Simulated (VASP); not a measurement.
C: relaxation of cell and atoms with PBE

C:

```
CELL_PARAMETERS angstrom
0.00000 1.78040 1.78040
1.78040 0.00000 1.78040
1.78040 1.78040 0.00000
ATOMIC_POSITIONS crystal
C 0.00000 0.00000 0.00000
C 0.25000 0.25000 0.25000
```

- Program: VASP 6.6.1
- Task: relaxation of cell and atoms
- Functional: PBE
- Potentials or basis: VASP PAW PBE potentials, release 64 (C)
- Cutoff: 600 eV
- k mesh: 18 × 18 × 18
- Occupations: gaussian, width 0.02 eV
- Spin: no spin polarisation
- Target pressure: 4 GPa
- Dipole correction: no
- Further INCAR settings: ALGO = Normal; EDIFF = 1e-07; IBRION = 2; EDIFFG = -0.004; NSW = 70; ISIF = 3

| Property | Result |
| --- | --- |
| Pressure after relaxing | 4.0 GPa |
| Band gap on the k mesh | 4.16 eV (least direct gap 5.60 eV) |

Final structure:
```xyz
2
Lattice="0.0000 1.7804 1.7804 1.7804 0.0000 1.7804 1.7804 1.7804 0.0000" Properties=species:S:1:pos:R:3 pbc="T T T"
C     0.0000    0.0000    0.0000
C     0.8902    0.8902    0.8902
```

Levels at points of the mesh, in eV from the valence-band top:
| k point | band 2 | band 3 | band 4 | band 5 | band 6 | band 7 |
| --- | --- | --- | --- | --- | --- | --- |
| (0.00, 0.00, 0.00) | 0.00 | 0.00 | 0.00 | 5.60 | 5.60 | 5.60 |
| (0.50, 0.00, 0.00) | -13.43 | -2.81 | -2.81 | 8.48 | 8.48 | 8.92 |
| (0.50, 0.50, 0.00) | -12.80 | -6.33 | -6.33 | 4.77 | 4.77 | 16.88 |

Run time: 30 s on 1 thread of Intel Xeon 8481C (shared host), peak memory 0.13 GiB.

Caveat: the relaxation stopped at its first step, so nothing moved; the cell is relaxed towards a set pressure, so the run minimises the enthalpy, not the energy. A k mesh can miss the band edges.
